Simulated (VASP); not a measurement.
Here is a VASP 6.6.1 calculation.

File INCAR:

```
  PREC = Accurate
  ENCUT = 600
  EDIFF = 1E-6
  ISMEAR = 0
  SIGMA = 0.15
  LREAL = F
  LASPH = T
  NELM = 120
  ALGO = Normal
  ISIF = 2
  LWAVE = F
  LCHARG = F
  GGA = PE
  NBANDS = 11
  GGA_COMPAT = F
```

KPOINTS

```
Automatic mesh
0
Gamma
  3 5 5
```

File POSCAR:

```
MgSe
1.0
    3.5026555920      0.0000000000      0.0000000000
    0.0000000000      1.8960725401      3.3058137947
    0.0000000000     -1.8960725401      3.3058137947
Mg Se
1 1
Direct
    0.5000000000      0.6666279403      0.6666279403
    0.0000000000      0.3333720597      0.3333720597
```

Potentials or basis: VASP PAW PBE potentials, release 64 (Mg, Se).

Launch:

```console
$ cat potpaw_PBE.64/Mg/POTCAR potpaw_PBE.64/Se/POTCAR > POTCAR
$ mpirun -np 1 vasp_std > vasp.out
```

Estimate the band gap on the k mesh.

0.94 eV, indirect (least direct gap 1.68 eV).

What does it give for the pressure?

0.2 GPa.

Stress tensor (GPa, compression positive):
```
 0.23  0.00  0.00
 0.00  0.37  0.00
 0.00  0.00 -0.12
```

Caveat: the k points lie up to 0.60 Å⁻¹ apart. A k mesh can miss the band edges.

Timing: the PBE single point behind this (2 atoms in its input) took 5 s of wall time on one MPI rank of Intel Xeon 6975P-C (Granite Rapids). The host was shared with other jobs.
